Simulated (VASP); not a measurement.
Set up this calculation in VASP 6.6.1, as the native input.

* Task: single point
* Functional: PBE
* Potentials or basis: VASP PAW PBE potentials, release 64 (Co, Cl, O)
* Cutoff: 520 eV
* k mesh: 4 × 4 × 7
* Occupations: fermi-dirac, width 0.025 eV
* Spin: collinear spin, ferromagnetic start
* Starting moments: [2.0, 0.0, 0.0, 0.0, 0.0] μB
* Dipole correction: no
* Further INCAR settings: ALGO = Normal; EDIFF = 1e-06; NBANDS = 30

The structure of CoCl2O2 lies in POSCAR:

```
CoCl2O2
1.0
    3.5808710000     -3.9269530000      0.0000000000
    3.5808710000      3.9269530000      0.0000000000
   -0.4203970000      0.0000000000      3.4576140000
Co Cl O
1 2 2
Direct
    0.0000000000      0.0000000000      0.0000000000
    0.7655230000      0.7655230000      0.4279410000
    0.2344770000      0.2344770000      0.5720590000
    0.7918370000      0.2081630000      0.0000000000
    0.2081630000      0.7918370000      0.0000000000
```

These files were run (other wordings do the same):

INCAR

```
SYSTEM = CoCl2O2
  PREC = Accurate
  ENCUT = 520
  EDIFF = 1E-6
  ISMEAR = -1
  SIGMA = 0.025
  LREAL = .FALSE.
  LASPH = .TRUE.
  NELM = 150
  ALGO = Normal
  ISIF = 2
  LWAVE = .FALSE.
  LCHARG = .FALSE.
  ISPIN = 2
  MAGMOM = 2 0 0 0 0
  LORBIT = 11
  LMAXMIX = 4
  GGA = PE
  NBANDS = 30
```

KPOINTS

```
Automatic mesh
0
G
  4 4 7
  0 0 0
```

Potentials or basis: VASP PAW PBE potentials, release 64 (Co, Cl, O).

Launch:

```console
$ cat potpaw_PBE.64/Co/POTCAR potpaw_PBE.64/Cl/POTCAR potpaw_PBE.64/O/POTCAR > POTCAR
$ mpirun -np 1 vasp_std > vasp.out
```

Results of the run:

```json
{
 "Pressure": "-1.4 GPa",
 "Largest force": "0.557 eV/Å",
 "Band gap on the k mesh": "zero (filled and empty bands overlap)",
 "Net moment": "1.00 μB per cell",
 "Site moments": "Co +0.82; Cl +0.06; O -0.00 μB",
 "Valence electrons inside the program's atomic spheres": "Co 8.50; Cl 5.02; O 4.81"
}
```

Caveat: a cell with one magnetic atom can't hold antiferromagnetic order, which such compounds often take; semilocal functionals often make such compounds metallic where correlation or magnetic order opens a gap, which also shifts bond lengths.

It took 120 s on 1 thread of AMD EPYC 9R45 96-Core Processor (Zen 5), with other jobs on the host, peak memory 0.3 GiB.
